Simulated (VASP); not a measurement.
# H6C2SO2 (Cmcm) in VASP: relaxation of cell and atoms with PBE+D3(BJ)

Aim: the relaxation of cell and atoms of H6C2SO2 with PBE+D3(BJ).

Everything below comes from runs of VASP 6.6.1. Logs are shortened: lines on timing, memory, paths and dates and some standing lists are left out, and cuts for length are marked.

### Step 1. The cell of the first run

It takes space group Cmcm (No. 63, orthorhombic). The conventional cell has a = 7.163 Å, b = 7.957 Å, c = 7.203 Å, α = 90.00°, β = 90.00°, γ = 90.00°. Within 1.5 Å of H (site symmetry m) lie 1 C at 1.10 Å. H (site symmetry 1) has 1 C at 1.09 Å within 1.5 Å. C (site symmetry m) has 3 H at 1.09 to 1.10 Å within 1.5 Å. S (site symmetry m2m) has 2 O at 1.47 Å and 2 C at 1.77 Å within 2.0 Å. O (site symmetry m) has 1 S at 1.47 Å within 2.0 Å.

### Step 2. Relaxation of cell and atoms, PBE+D3(BJ)

Input file INCAR:

```
SYSTEM = H6C2SO2
PREC = Accurate
ENCUT = 600
EDIFF = 1E-7
ISMEAR = 0
SIGMA = 0.02
LREAL = Auto
LASPH = .TRUE.
NELM = 60
ALGO = Normal
ISIF = 3
LWAVE = .FALSE.
LCHARG = .FALSE.
GGA = PE
IVDW = 12
IBRION = 2
NSW = 100
EDIFFG = -0.005
```

Input file KPOINTS:

```
Automatic mesh
0
G
  4 4 4
  0 0 0
```

Input file POSCAR:

```
H6C2SO2
1.0
    3.5813381437     -3.9784327899      0.0000000000
    3.5813381437      3.9784327899      0.0000000000
    0.0000000000      0.0000000000      7.2032914722
H C S O
12 4 2 4
Direct
    0.7952003703      0.2047996297      0.5676846004
    0.2047996297      0.7952003703      0.0676846004
    0.2047996297      0.7952003703      0.4323153996
    0.7952003703      0.2047996297      0.9323153996
    0.7644488595      0.4874696801      0.4367724957
    0.2355511405      0.5125303199      0.9367724957
    0.4874696801      0.7644488595      0.5632275043
    0.5125303199      0.2355511405      0.0632275043
    0.2355511405      0.5125303199      0.5632275043
    0.7644488595      0.4874696801      0.0632275043
    0.5125303199      0.2355511405      0.4367724957
    0.4874696801      0.7644488595      0.9367724957
    0.7161252473      0.2838747527      0.4431900436
    0.2838747527      0.7161252473      0.9431900436
    0.2838747527      0.7161252473      0.5568099564
    0.7161252473      0.2838747527      0.0568099564
    0.8540118309      0.1459881691      0.2500000000
    0.1459881691      0.8540118309      0.7500000000
    0.1251731416      0.2233475689      0.2500000000
    0.8748268584      0.7766524311      0.7500000000
    0.2233475689      0.1251731416      0.7500000000
    0.7766524311      0.8748268584      0.2500000000
```

Potentials or basis: VASP PAW PBE potentials, release 64 (H, C, S, O).

Run with:

```
cat potpaw_PBE.64/H/POTCAR potpaw_PBE.64/C/POTCAR potpaw_PBE.64/S/POTCAR potpaw_PBE.64/O/POTCAR > POTCAR
mpirun -np 1 vasp_std > vasp.out
```

OUTCAR:

```text
SYSTEM = H6C2SO2
   PREC = Accurate
   ENCUT = 600
   EDIFF = 1E-7
   ISMEAR = 0
   LREAL = Auto
   LASPH = .TRUE.
   NELM = 60
   ISIF = 3
   GGA = PE
   IVDW = 12
   IBRION = 2
   NSW = 100
   EDIFFG = -0.005
 IVDW          = 12

 ion  position               nearest neighbor table
   1  0.795  0.205  0.568-  13 1.10
   2  0.205  0.795  0.068-  14 1.10
   3  0.205  0.795  0.432-  15 1.10
   4  0.795  0.205  0.932-  16 1.10
   5  0.764  0.487  0.437-  13 1.09
   6  0.236  0.513  0.937-  14 1.09
   7  0.487  0.764  0.563-  15 1.09
   8  0.513  0.236  0.063-  16 1.09
   9  0.236  0.513  0.563-  15 1.09
  10  0.764  0.487  0.063-  16 1.09
  11  0.513  0.236  0.437-  13 1.09
  12  0.487  0.764  0.937-  14 1.09
  13  0.716  0.284  0.443-   5 1.09  11 1.09   1 1.10  17 1.77
  14  0.284  0.716  0.943-   6 1.09  12 1.09   2 1.10  18 1.77
  15  0.284  0.716  0.557-   7 1.09   9 1.09   3 1.10  18 1.77
  16  0.716  0.284  0.057-   8 1.09  10 1.09   4 1.10  17 1.77
  17  0.854  0.146  0.250-  19 1.47  22 1.47  13 1.77  16 1.77
  18  0.146  0.854  0.750-  20 1.47  21 1.47  14 1.77  15 1.77
  19  0.125  0.223  0.250-  17 1.47
  20  0.875  0.777  0.750-  18 1.47
  21  0.223  0.125  0.750-  18 1.47
  22  0.777  0.875  0.250-  17 1.47

  LATTYP: Found a base centered orthorhombic cell.
 ALAT       =     7.1626762874
 B/A-ratio  =     1.1108788476
 C/A-ratio  =     1.0056703923

  Lattice vectors:

 A1 = (   3.5813381437,  -3.9784327899,   0.0000000000)
 A2 = (   3.5813381437,   3.9784327899,   0.0000000000)
 A3 = (   0.0000000000,   0.0000000000,   7.2032914722)

Analysis of symmetry for initial positions (statically):
=====================================================================
 Subroutine PRICEL returns:
 Original cell was already a primitive cell.

 Routine SETGRP: Setting up the symmetry group for a
 base centered orthorhombic supercell.

 Subroutine GETGRP returns: Found  8 space group operations
 (whereof  4 operations were pure point group operations)
 out of a pool of  8 trial point group operations.

The static configuration has the point symmetry C_2h.
 The point group associated with its full space group is D_2h.

Analysis of symmetry for dynamics (positions and initial velocities):
=====================================================================
 Subroutine PRICEL returns:
 Original cell was already a primitive cell.

 Routine SETGRP: Setting up the symmetry group for a
 base centered orthorhombic supercell.

 Subroutine GETGRP returns: Found  8 space group operations
 (whereof  4 operations were pure point group operations)
 out of a pool of  8 trial point group operations.

The dynamic configuration has the point symmetry C_2h.
 The point group associated with its full space group is D_2h.

 Subroutine INISYM returns: Found  8 space group operations
 (whereof  4 operations are pure point group operations),
 and found     1 'primitive' translations

----------------------------------------------------------------------------------------

                                     Primitive cell

  volume of cell :     205.2666

  direct lattice vectors                    reciprocal lattice vectors
     3.581338144 -3.978432790  0.000000000     0.139612620 -0.125677629  0.000000000
     3.581338144  3.978432790  0.000000000     0.139612620  0.125677629  0.000000000
     0.000000000  0.000000000  7.203291472     0.000000000  0.000000000  0.138825425

  length of vectors
     5.352934743  5.352934743  7.203291472     0.187847145  0.187847145  0.138825425

  position of ions in fractional coordinates (direct lattice)
     0.795200370  0.204799630  0.567684600
     0.204799630  0.795200370  0.067684600
     0.204799630  0.795200370  0.432315400
     0.795200370  0.204799630  0.932315400
     0.764448859  0.487469680  0.436772496
     0.235551141  0.512530320  0.936772496
[... 14 lines left out ...]
     0.223347569  0.125173142  0.750000000
     0.776652431  0.874826858  0.250000000

  ion indices of the primitive-cell ions
   primitive index   ion index
                 1           1
                 2           2
                 3           3
                 4           4
                 5           5
                 6           6
[... 14 lines left out ...]
                21          21
                22          22

----------------------------------------------------------------------------------------

 KPOINTS: Automatic mesh

Automatic generation of k-mesh.
 Grid dimensions read from file:
 generate k-points for:    4    4    4

 Generating k-lattice:

  Cartesian coordinates                     Fractional coordinates (reciprocal lattice)
     0.034903155 -0.031419407  0.000000000     0.250000000  0.000000000  0.000000000
     0.034903155  0.031419407  0.000000000     0.000000000  0.250000000  0.000000000
     0.000000000  0.000000000  0.034706356     0.000000000  0.000000000  0.250000000

  Length of vectors
     0.046961786  0.046961786  0.034706356

  Shift w.r.t. Gamma in fractional coordinates (k-lattice)
     0.000000000  0.000000000  0.000000000

 Subroutine IBZKPT returns following result:
 ===========================================

 Found     21 irreducible k-points:

 Following reciprocal coordinates:
            Coordinates               Weight
  0.000000  0.000000  0.000000      1.000000
  0.250000 -0.000000  0.000000      4.000000
  0.500000 -0.000000  0.000000      2.000000
  0.250000  0.250000  0.000000      2.000000
  0.500000  0.250000  0.000000      4.000000
 -0.250000  0.250000  0.000000      2.000000
[... 13 lines left out ...]
 -0.250000  0.250000  0.500000      2.000000
  0.500000  0.500000  0.500000      1.000000
   k-points           NKPTS =     21   k-points in BZ     NKDIM =     21   number of bands    NBANDS=     44
   number of dos      NEDOS =    301   number of ions     NIONS =     22
   total plane-waves  NPLWV = 138240
   dimension x,y,z NGX =    48 NGY =   48 NGZ =   60
   dimension x,y,z NGXF=    96 NGYF=   96 NGZF=  120
   ions per type =              12   4   2   4
   NGX,Y,Z   is equivalent  to a cutoff of  14.91, 14.91, 13.85 a.u.
   NGXF,Y,Z  is equivalent  to a cutoff of  29.81, 29.81, 27.69 a.u.
 SYSTEM =  H6C2SO2
   PREC   = accura    normal or accurate (medium, high low for compatibility)
   ISTART =      0    job   : 0-new  1-cont  2-samecut
   ICHARG =      2    charge: 1-file 2-atom 10-const
   ISPIN  =      1    spin polarized calculation?
   LNONCOLLINEAR =      F non collinear calculations
   LSORBIT =      F    spin-orbit coupling
   LASPH  =      T    aspherical Exc in radial PAW
   ENCUT  =  600.0 eV  44.10 Ry    6.64 a.u.  10.69 10.69 14.39*2*pi/ulx,y,z
   NELM   =     60;   NELMIN=  2; NELMDL= -5     # of ELM steps
   EDIFF  = 0.1E-06   stopping-criterion for ELM
   LREAL  =      T    real-space projection
   EDIFFG = -.5E-02   stopping-criterion for IOM
   NSW    =    100    number of steps for IOM
   IBRION =      2    ionic relax: 0-MD 1-quasi-New 2-CG
   NFREE  =      1    steps in history (QN), initial steepest desc. (CG)
   ISIF   =      3    stress and relaxation
   ISYM   =      2    0-nonsym 1-usesym 2-fastsym
   POTIM  = 0.5000    time-step for ionic-motion
   TEBEG  =    0.0;   TEEND  =   0.0 temperature during run
   PSTRESS=    0.0 pullay stress
   NELECT =      64.0000    total number of electrons
   NUPDOWN=      -1.0000    fix difference up-down
   EMIN   =  10.00;   EMAX   =-10.00  energy-range for DOS
   EFERMI =   0.00;   METHOD = LEGACY
   ISMEAR =     0;   SIGMA  =   0.02  broadening in eV -4-tet -1-fermi 0-gaus
   EFERMI_NEDOS =   21; number of points for ismear=-14 and -15
   IALGO  =     38    algorithm
   IMIX   =      4    mixing-type and parameters
     AMIX     =   0.40;   BMIX     =  1.00
     AMIX_MAG =   1.60;   BMIX_MAG =  1.00
  volume/ion in A,a.u.               =       9.33        62.96
  Fermi-wavevector in a.u.,A,eV,Ry     =   1.110100  2.097785 16.766754  1.232322
  Thomas-Fermi vector in A             =   2.246647
   LORBIT       =      0    0 simple, 1 ext, 2 COOP (PROOUT), +10 PAW based schemes
   GGA     = PE    functional components
   LHFCALC =     F    Hartree Fock is set to
   AEXX    =    0.0000 exact exchange contribution
   IVDW    =    12    specifies the selected vdW correction
   LEPSILON=     F    determine dielectric tensor
   LRPA    =     F    only Hartree local field effects (RPA)
 conjugate gradient relaxation of ions
 non-spin polarized calculation
 Gauss-broadening in eV      SIGMA  =   0.02
  energy-cutoff  :      600.00
  volume of cell :      205.27
 maximum number of plane-waves:      6880
 NGX is ok and might be reduce to    48
   NGX = 21   NGY = 21   NGZ = 29

--------------------------------------- Ionic step        1  -------------------------------------------

 number of electron      64.0000000 magnetization

 Free energy of the ion-electron system (eV)
  ---------------------------------------------------
  ext. energy  EPLUGINS =         0.00000000
  ---------------------------------------------------
  free energy    TOTEN  =      -115.49789770 eV

  energy without entropy =     -115.49789770  energy(sigma->0) =     -115.49789770

------------------------ aborting loop because EDIFF is reached ----------------------------------------

 Edisp (eV)   -1.59145

 E8    (eV) :    -0.4033

  FORCE on cell =-STRESS in cart. coord.  units (eV):
  Direction    XX          YY          ZZ          XY          YZ          ZX
  --------------------------------------------------------------------------------------
  -------------------------------------------------------------------------------------
  Total      -1.37397    -0.86472    -0.32465     0.00000    -0.00000     0.00000
  in kB     -10.72428    -6.74941    -2.53403     0.00000    -0.00000     0.00000
  external pressure =       -6.67 kB  Pullay stress =        0.00 kB
[... 157 lines left out ...]
  FREE ENERGIE OF THE ION-ELECTRON SYSTEM (eV)
  ---------------------------------------------------
  free  energy   TOTEN  =      -117.0921458529 eV

  energy  without entropy=     -117.0921458529  energy(sigma->0) =     -117.09214585

[... ionic steps 4 to 22 ...]

--------------------------------------- Ionic step       23  -------------------------------------------

 number of electron      64.0000005 magnetization

------------------------ aborting loop because EDIFF is reached ----------------------------------------

 Edisp (eV)   -1.63476

 E8    (eV) :    -0.4152
[... 109 lines left out ...]
  energy  without entropy=     -117.0967682159  energy(sigma->0) =     -117.09676822

--------------------------------------- Ionic step       25  -------------------------------------------

 number of electron      64.0000005 magnetization

 Free energy of the ion-electron system (eV)
  ---------------------------------------------------
  ext. energy  EPLUGINS =         0.00000000
  ---------------------------------------------------
  free energy    TOTEN  =      -115.46202495 eV

  energy without entropy =     -115.46202495  energy(sigma->0) =     -115.46202495

 E-fermi :  -1.0406     XC(G=0):  -8.2933

 val. band max:       -1.1760549868   @ k =   0.0000   0.0000   0.0000
 cond. band min:       5.1057003545   @ k =   0.0000   0.0000   0.0000
 fundamental gap:      6.2817553413
 Fermi energy:        -1.0405758177

 k-point     1 :       0.0000    0.0000    0.0000
  band No.  band energies     occupation
      1     -22.2794      2.00000
      2     -22.2264      2.00000
      3     -19.4392      2.00000
      4     -19.4176      2.00000
      5     -14.1004      2.00000
      6     -14.0641      2.00000
[... 1029 lines left out ...]
  FREE ENERGIE OF THE ION-ELECTRON SYSTEM (eV)
  ---------------------------------------------------
  free  energy   TOTEN  =      -117.0967787826 eV

  energy  without entropy=     -117.0967787826  energy(sigma->0) =     -117.09677878

 reached required accuracy - stopping structural energy minimisation
```

It took 38 min on 1 thread of Intel Xeon 6975P-C (Granite Rapids), shared host; peak memory 0.48 GiB.

Results:

| Quantity | Value |
| --- | --- |
| Free energy | -117.0968 eV |
| Relaxed volume | 9.12 Å³/atom |
| Relaxed cell | a = 5.303 Å, b = 5.303 Å, c = 7.172 Å, α = 90.00°, β = 90.00°, γ = 96.22° |
| Space group after relaxing (to 0.1 Å) | Cmcm (No. 63) |
| Energy gained by relaxing | 0.3 meV/atom |
| Ionic steps | 25 |
| Pressure after relaxing | 0.0 GPa |
| Largest force after relaxing | 0.004 eV/Å |
| Band gap on the k mesh | 6.28 eV |
| Dispersion energy per atom | -0.074 eV |

Forces in eV/Å, atoms in the order of the input:
```
H    0.000 -0.003  0.000
H    0.000  0.003  0.000
H    0.000  0.003  0.000
H    0.000 -0.003  0.000
H    0.000 -0.002 -0.001
H    0.000  0.002 -0.001
H    0.000  0.002  0.001
H    0.000 -0.002  0.001
H    0.000  0.002  0.001
H    0.000 -0.002  0.001
H    0.000 -0.002 -0.001
H    0.000  0.002 -0.001
C    0.000 -0.002  0.002
C    0.000  0.002  0.002
C    0.000  0.002 -0.002
C    0.000 -0.002 -0.002
S    0.000 -0.002  0.000
S    0.000  0.002  0.000
O    0.000  0.000  0.000
O    0.000  0.000  0.000
O    0.000  0.000  0.000
O    0.000  0.000  0.000
```

Step by step:
| step | energy change (eV) | largest force (eV/Å) | pressure (GPa) | volume (Å³) |
| --- | --- | --- | --- | --- |
| 1 | 0.0000 | 0.2457 | -0.67 | 205.27 |
| 2 | 0.0208 | 0.9675 | 1.10 | 204.11 |
| 3 | -0.0028 | 0.1085 | -0.23 | 204.97 |
| 4 | -0.0034 | 0.0858 | -0.11 | 204.51 |
| 5 | -0.0036 | 0.0436 | -0.14 | 204.66 |
| 6 | -0.0040 | 0.0549 | -0.07 | 204.29 |
| 7 | -0.0040 | 0.0632 | -0.07 | 204.25 |
| 8 | -0.0043 | 0.0494 | -0.06 | 204.08 |
| 9 | -0.0050 | 0.0464 | -0.03 | 203.56 |
| 10 | -0.0050 | 0.0975 | 0.02 | 202.54 |
| 11 | -0.0052 | 0.0547 | 0.00 | 203.05 |
| 12 | -0.0057 | 0.0305 | -0.05 | 202.75 |
| 13 | -0.0059 | 0.0407 | -0.12 | 202.31 |
| 14 | -0.0064 | 0.0288 | -0.06 | 201.87 |
| 15 | -0.0070 | 0.0232 | 0.04 | 201.03 |
| 16 | -0.0070 | 0.0239 | 0.08 | 200.69 |
| 17 | -0.0073 | 0.0271 | 0.07 | 200.59 |
| 18 | -0.0073 | 0.0378 | 0.07 | 200.55 |
| 19 | -0.0074 | 0.0208 | -0.01 | 200.53 |
| 20 | -0.0074 | 0.0151 | 0.00 | 200.54 |
| 21 | -0.0074 | 0.0070 | 0.01 | 200.53 |
| 22 | -0.0074 | 0.0088 | 0.01 | 200.53 |
| 23 | -0.0074 | 0.0062 | 0.00 | 200.54 |
| 24 | -0.0074 | 0.0079 | -0.01 | 200.54 |
| 25 | -0.0074 | 0.0035 | 0.01 | 200.54 |

Final structure:
```
H C S O
1.0
     3.54112   -3.94799    0.00000
     3.54112    3.94799    0.00000
     0.00000    0.00000    7.17221
H C S O
12 4 2 4
Direct
  0.79600 0.20400 0.56899
  0.20400 0.79600 0.06899
  0.20400 0.79600 0.43101
  0.79600 0.20400 0.93101
  0.76567 0.48903 0.43683
  0.23433 0.51097 0.93683
  0.48903 0.76567 0.56317
  0.51097 0.23433 0.06317
  0.23433 0.51097 0.56317
  0.76567 0.48903 0.06317
  0.51097 0.23433 0.43683
  0.48903 0.76567 0.93683
  0.71662 0.28338 0.44376
  0.28338 0.71662 0.94376
  0.28338 0.71662 0.55624
  0.71662 0.28338 0.05624
  0.85517 0.14483 0.25000
  0.14483 0.85517 0.75000
  0.12828 0.22274 0.25000
  0.87172 0.77726 0.75000
  0.22274 0.12828 0.75000
  0.77726 0.87172 0.25000
```
